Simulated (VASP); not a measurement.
# ReI4 (Im-3m) in VASP: single point with PBE

Aim: the single point of ReI4 with PBE.

All numbers are computed with VASP 6.6.1; they aren't measurements. Logs are shortened: lines on timing, memory, paths and dates and some standing lists are left out, and cuts for length are marked.

## Step 1: The cell of the first run

It takes space group Im-3m (No. 229, cubic). The conventional cell has a = 7.235 Å, b = 7.235 Å, c = 7.235 Å, α = 90.00°, β = 90.00°, γ = 90.00°. Re (site symmetry m-3m) has 8 I at 3.13 Å within 4.1 Å. Within 4.1 Å of I (site symmetry -3m) lie 2 Re at 3.13 Å and 6 I at 3.62 Å.

The cell was generated, and may not be a known phase.

## Step 2: Single point, PBE, collinear spin

The input, INCAR:

```
PREC = Accurate
ENCUT = 500
EDIFF = 1E-6
ISMEAR = 0
SIGMA = 0.1
LREAL = False
LASPH = True
NELM = 300
ALGO = All
ISIF = 2
LWAVE = False
LCHARG = False
ISPIN = 2
MAGMOM = 1 0 0 0 0
LORBIT = 11
LMAXMIX = 4
GGA = PE
NBANDS = 30
GGA_COMPAT = False
ISEARCH = 1
KPAR = 4
```

The input, KPOINTS:

```
Automatic mesh
0
Gamma
  4 4 4
```

The input, POSCAR:

```
ReI4
1.0
   -3.6177083400      3.6177083400      3.6177083400
    3.6177083400     -3.6177083400      3.6177083400
    3.6177083400      3.6177083400     -3.6177083400
Re I
1 4
Direct
    0.0000000000      0.0000000000      0.0000000000
    0.5000000000      0.5000000000      0.5000000000
    0.5000000000      0.0000000000      0.0000000000
    0.0000000000      0.0000000000      0.5000000000
    0.0000000000      0.5000000000      0.0000000000
```

Potentials or basis: VASP PAW PBE potentials, release 64 (Re, I).

Run with:

```sh
$ cat potpaw_PBE.64/Re/POTCAR potpaw_PBE.64/I/POTCAR > POTCAR
$ mpirun -np 4 vasp_std > vasp.out
```

OUTCAR:

```text
PREC = Accurate
   ENCUT = 500
   EDIFF = 1E-6
   ISMEAR = 0
   LREAL = False
   LASPH = True
   NELM = 300
   ISIF = 2
   ISPIN = 2
   LORBIT = 11
   GGA = PE

 ion  position               nearest neighbor table
   1  0.000  0.000  0.000-   2 3.13   3 3.13   4 3.13   5 3.13   4 3.13   5 3.13   3 3.13   2 3.13

   2  0.500  0.500  0.500-   1 3.13   1 3.13
   3  0.500  0.000  0.000-   1 3.13   1 3.13
   4  0.000  0.000  0.500-   1 3.13   1 3.13
   5  0.000  0.500  0.000-   1 3.13   1 3.13

  LATTYP: Found a body centered cubic cell.
 ALAT       =     7.2354166800

  Lattice vectors:

 A1 = (  -3.6177083400,   3.6177083400,   3.6177083400)
 A2 = (   3.6177083400,  -3.6177083400,   3.6177083400)
 A3 = (   3.6177083400,   3.6177083400,  -3.6177083400)

Analysis of symmetry for initial positions (statically):
=====================================================================
 Subroutine PRICEL returns:
 Original cell was already a primitive cell.

 Routine SETGRP: Setting up the symmetry group for a
 body centered cubic supercell.

 Subroutine GETGRP returns: Found 48 space group operations
 (whereof 48 operations were pure point group operations)
 out of a pool of 48 trial point group operations.

The static configuration has the point symmetry O_h .

Analysis of symmetry for dynamics (positions and initial velocities):
=====================================================================
 Subroutine PRICEL returns:
 Original cell was already a primitive cell.

 Routine SETGRP: Setting up the symmetry group for a
 body centered cubic supercell.

 Subroutine GETGRP returns: Found 48 space group operations
 (whereof 48 operations were pure point group operations)
 out of a pool of 48 trial point group operations.

The dynamic configuration has the point symmetry O_h .

Analysis of structural, dynamic, and magnetic symmetry:
=====================================================================
 Subroutine PRICEL returns:
 Original cell was already a primitive cell.

 Routine SETGRP: Setting up the symmetry group for a
 body centered cubic supercell.

 Subroutine GETGRP returns: Found 48 space group operations
 (whereof 48 operations were pure point group operations)
 out of a pool of 48 trial point group operations.

The overall configuration has the point symmetry O_h .

 Subroutine INISYM returns: Found 48 space group operations
 (whereof 48 operations are pure point group operations),
 and found     1 'primitive' translations

----------------------------------------------------------------------------------------

                                     Primitive cell

  volume of cell :     189.3916

  direct lattice vectors                    reciprocal lattice vectors
    -3.617708340  3.617708340  3.617708340     0.000000000  0.138209041  0.138209041
     3.617708340 -3.617708340  3.617708340     0.138209041  0.000000000  0.138209041
     3.617708340  3.617708340 -3.617708340     0.138209041  0.138209041  0.000000000

  length of vectors
     6.266054652  6.266054652  6.266054652     0.195457100  0.195457100  0.195457100

  position of ions in fractional coordinates (direct lattice)
     0.000000000  0.000000000  0.000000000
     0.500000000  0.500000000  0.500000000
     0.500000000  0.000000000  0.000000000
     0.000000000  0.000000000  0.500000000
     0.000000000  0.500000000  0.000000000

  ion indices of the primitive-cell ions
   primitive index   ion index
                 1           1
                 2           2
                 3           3
                 4           4
                 5           5

----------------------------------------------------------------------------------------

 KPOINTS: Automatic mesh

Automatic generation of k-mesh.
 Grid dimensions read from file:
 generate k-points for:    4    4    4

 Generating k-lattice:

  Cartesian coordinates                     Fractional coordinates (reciprocal lattice)
     0.000000000  0.034552260  0.034552260     0.250000000  0.000000000  0.000000000
     0.034552260  0.000000000  0.034552260     0.000000000  0.250000000  0.000000000
     0.034552260  0.034552260  0.000000000     0.000000000  0.000000000  0.250000000

  Length of vectors
     0.048864275  0.048864275  0.048864275

  Shift w.r.t. Gamma in fractional coordinates (k-lattice)
     0.000000000  0.000000000  0.000000000

 Subroutine IBZKPT returns following result:
 ===========================================

 Found      8 irreducible k-points:

 Following reciprocal coordinates:
            Coordinates               Weight
  0.000000  0.000000  0.000000      1.000000
  0.250000  0.000000  0.000000     12.000000
  0.500000  0.000000  0.000000      6.000000
  0.250000  0.250000  0.000000     24.000000
  0.250000  0.250000  0.250000      2.000000
 -0.250000  0.250000  0.250000      6.000000
  0.500000  0.500000  0.250000     12.000000
  0.500000  0.500000  0.500000      1.000000
   k-points           NKPTS =      8   k-points in BZ     NKDIM =      8   number of bands    NBANDS=     30
   number of dos      NEDOS =    301   number of ions     NIONS =      5
   total plane-waves  NPLWV = 110592
   dimension x,y,z NGX =    48 NGY =   48 NGZ =   48
   dimension x,y,z NGXF=    96 NGYF=   96 NGZF=   96
   ions per type =               1   4
   NGX,Y,Z   is equivalent  to a cutoff of  12.73, 12.73, 12.73 a.u.
   NGXF,Y,Z  is equivalent  to a cutoff of  25.47, 25.47, 25.47 a.u.
 SYSTEM =  unknown system
   PREC   = accura    normal or accurate (medium, high low for compatibility)
   ISTART =      0    job   : 0-new  1-cont  2-samecut
   ICHARG =      2    charge: 1-file 2-atom 10-const
   ISPIN  =      2    spin polarized calculation?
   LNONCOLLINEAR =      F non collinear calculations
   LSORBIT =      F    spin-orbit coupling
   LASPH  =      T    aspherical Exc in radial PAW
   ENCUT  =  500.0 eV  36.75 Ry    6.06 a.u.  11.42 11.42 11.42*2*pi/ulx,y,z
   NELM   =    300;   NELMIN=  2; NELMDL= -5     # of ELM steps
   EDIFF  = 0.1E-05   stopping-criterion for ELM
   LREAL  =      F    real-space projection
   EDIFFG = 0.1E-04   stopping-criterion for IOM
   NSW    =      0    number of steps for IOM
   IBRION =     -1    ionic relax: 0-MD 1-quasi-New 2-CG
   NFREE  =      0    steps in history (QN), initial steepest desc. (CG)
   ISIF   =      2    stress and relaxation
   ISYM   =      2    0-nonsym 1-usesym 2-fastsym
   POTIM  = 0.5000    time-step for ionic-motion
   TEBEG  =    0.0;   TEEND  =   0.0 temperature during run
   PSTRESS=    0.0 pullay stress
   NELECT =      35.0000    total number of electrons
   NUPDOWN=      -1.0000    fix difference up-down
   EMIN   =  10.00;   EMAX   =-10.00  energy-range for DOS
   EFERMI =   0.00;   METHOD = LEGACY
   ISMEAR =     0;   SIGMA  =   0.10  broadening in eV -4-tet -1-fermi 0-gaus
   EFERMI_NEDOS =   21; number of points for ismear=-14 and -15
   IALGO  =     58    algorithm
   IMIX   =      4    mixing-type and parameters
     AMIX     =   0.40;   BMIX     =  1.00
     AMIX_MAG =   1.60;   BMIX_MAG =  1.00
  volume/ion in A,a.u.               =      37.88       255.62
  Fermi-wavevector in a.u.,A,eV,Ry     =   0.932490  1.762150 11.830765  0.869537
  Thomas-Fermi vector in A             =   2.059093
   LORBIT       =     11    0 simple, 1 ext, 2 COOP (PROOUT), +10 PAW based schemes
   GGA     = PE    functional components
   LHFCALC =     F    Hartree Fock is set to
   AEXX    =    0.0000 exact exchange contribution
   IVDW    =     0    specifies the selected vdW correction
   LEPSILON=     F    determine dielectric tensor
   LRPA    =     F    only Hartree local field effects (RPA)
 spin polarized calculation
 Gauss-broadening in eV      SIGMA  =   0.10
  energy-cutoff  :      500.00
  volume of cell :      189.39
 maximum number of plane-waves:      4897
 NGX is ok and might be reduce to    48

 number of electron      34.9999996 magnetization       3.6063321

 Free energy of the ion-electron system (eV)
  ---------------------------------------------------
  ext. energy  EPLUGINS =         0.00000000
  ---------------------------------------------------
  free energy    TOTEN  =       -13.97229292 eV

  energy without entropy =      -13.94561635  energy(sigma->0) =      -13.95895464

 E-fermi :   3.3045     XC(G=0):  -8.4574

 val. band max:        3.2689582215   @ k =   0.0000   0.0000   0.0000
 cond. band min:       3.3213988963   @ k =  -0.2500   0.2500   0.2500
 fundamental gap:      0.0524406748
 Fermi energy:         3.3045154954

 spin component 1

 k-point     1 :       0.0000    0.0000    0.0000
  band No.  band energies     occupation
      1      -9.9840      1.00000
      2      -8.6819      1.00000
      3      -8.6819      1.00000
      4      -8.6819      1.00000
      5      -0.8900      1.00000
      6      -0.8900      1.00000
[... 21 lines left out ...]
     28      12.1389      0.00000
     29      12.1396      0.00000

 k-point     2 :       0.2500    0.0000    0.0000
  band No.  band energies     occupation
      1      -9.8014      1.00000
      2      -8.8725      1.00000
      3      -8.7039      1.00000
      4      -8.6822      1.00000
      5      -1.5501      1.00000
      6      -0.8071      1.00000
[... 21 lines left out ...]
     28      10.7616      0.00000
     29      10.9259      0.00000

 k-point     3 :       0.5000    0.0000    0.0000
  band No.  band energies     occupation
      1      -9.3961      1.00000
      2      -9.2880      1.00000
      3      -8.7257      1.00000
      4      -8.6824      1.00000
      5      -1.9765      1.00000
      6      -0.7364      1.00000
[... 125 lines left out ...]
      4      -8.2454      1.00000
      5      -2.5894      1.00000
      6      -0.9354      1.00000
[... 21 lines left out ...]
     28      10.7392      0.00000
     29      10.8359      0.00000

 k-point     8 :       0.5000    0.5000    0.5000
  band No.  band energies     occupation
      1      -9.2394      1.00000
      2      -9.2394      1.00000
      3      -9.2394      1.00000
      4      -8.0260      1.00000
      5      -3.1085      1.00000
      6      -1.0982      1.00000
[... 21 lines left out ...]
     28      10.1600      0.00000
     29      10.4049      0.00000
 Fermi energy:         3.3045154954

 spin component 2

 k-point     1 :       0.0000    0.0000    0.0000
  band No.  band energies     occupation
      1      -9.9624      1.00000
      2      -8.6882      1.00000
      3      -8.6882      1.00000
      4      -8.6882      1.00000
      5      -0.8284      1.00000
      6      -0.8284      1.00000
[... 21 lines left out ...]
     28      12.1799      0.00000
     29      12.1799      0.00000

 k-point     2 :       0.2500    0.0000    0.0000
  band No.  band energies     occupation
      1      -9.7862      1.00000
      2      -8.8804      1.00000
      3      -8.7100      1.00000
      4      -8.6946      1.00000
      5      -1.1969      1.00000
      6      -0.7433      1.00000
[... 21 lines left out ...]
     28      11.1459      0.00000
     29      11.3536      0.00000

 k-point     3 :       0.5000    0.0000    0.0000
  band No.  band energies     occupation
      1      -9.3831      1.00000
      2      -9.3008      1.00000
      3      -8.7314      1.00000
      4      -8.7009      1.00000
      5      -1.4834      1.00000
      6      -0.6784      1.00000
[... 125 lines left out ...]
      4      -8.2644      1.00000
      5      -2.1597      1.00000
      6      -0.5419      1.00000
[... 21 lines left out ...]
     28      10.9040      0.00000
     29      10.9927      0.00000

 k-point     8 :       0.5000    0.5000    0.5000
  band No.  band energies     occupation
      1      -9.2531      1.00000
      2      -9.2531      1.00000
      3      -9.2531      1.00000
      4      -8.0520      1.00000
      5      -2.6549      1.00000
      6      -0.8611      1.00000
[... 21 lines left out ...]
     28      10.2556      0.00000
     29      10.4370      0.00000
 [bands above 29 left out]

------------------------ aborting loop because EDIFF is reached ----------------------------------------

  FORCE on cell =-STRESS in cart. coord.  units (eV):
  Direction    XX          YY          ZZ          XY          YZ          ZX
  --------------------------------------------------------------------------------------
  -------------------------------------------------------------------------------------
  Total       -1.8341691     -1.8341691     -1.8341691      0.0000000      0.0000000     -0.0000000
  in kB      -15.5163411    -15.5163411    -15.5163411      0.0000000      0.0000000     -0.0000000
  external PRESSURE =     -15.5163411 kB  Pullay stress =       0.0000000 kB

 VOLUME and BASIS-vectors are now :
 -----------------------------------------------------------------------------
  energy-cutoff  :      500.00
  volume of cell :      189.39
      direct lattice vectors                 reciprocal lattice vectors
    -3.617708340  3.617708340  3.617708340     0.000000000  0.138209041  0.138209041
     3.617708340 -3.617708340  3.617708340     0.138209041  0.000000000  0.138209041
     3.617708340  3.617708340 -3.617708340     0.138209041  0.138209041  0.000000000

 POSITION                                       TOTAL-FORCE (eV/Angst)
 -----------------------------------------------------------------------------------
      0.00000      0.00000      0.00000        -0.000000      0.000000      0.000000
      1.80885      1.80885      1.80885         0.000000      0.000000      0.000000
     -1.80885      1.80885      1.80885         0.000000      0.000000     -0.000000
      1.80885      1.80885     -1.80885        -0.000000     -0.000000      0.000000
      1.80885     -1.80885      1.80885         0.000000     -0.000000     -0.000000
 -----------------------------------------------------------------------------------
    total drift:                                0.000000      0.000000     -0.000000

  FREE ENERGIE OF THE ION-ELECTRON SYSTEM (eV)
  ---------------------------------------------------
  free  energy   TOTEN  =       -13.9722929163 eV

  energy  without entropy=      -13.9456239799  energy(sigma->0) =      -13.95895845

 total charge

# of ion       s       p       d       tot
------------------------------------------
    1        0.390   0.200   4.536   5.126
    2        1.538   2.655   0.025   4.218
    3        1.538   2.655   0.025   4.218
    4        1.538   2.655   0.025   4.218
    5        1.538   2.655   0.025   4.218
--------------------------------------------------
tot          6.540  10.822   4.634  21.997

 magnetization (x)

# of ion       s       p       d       tot
------------------------------------------
    1        0.107   0.041   3.077   3.225
    2        0.007  -0.029   0.006  -0.017
    3        0.007  -0.029   0.006  -0.017
    4        0.007  -0.029   0.006  -0.017
    5        0.007  -0.029   0.006  -0.017
--------------------------------------------------
tot          0.134  -0.076   3.100   3.159
```

Wall time 9.8 min (4 MPI ranks of Intel Xeon Platinum 8259CL at 2.50GHz (Skylake/Cascade Lake), shared host); peak memory 0.48 GiB.

Results:

```
Free energy                                           : -13.9723 eV
Pressure                                              : -1.6 GPa
Net moment                                            : 3.61 μB per cell
Site moments                                          : Re +3.23; I -0.02 μB
Valence electrons inside the program's atomic spheres : Re 5.13; I 4.22
```

Caveat: spin-orbit coupling is left out, which moves the levels of the heavy elements.
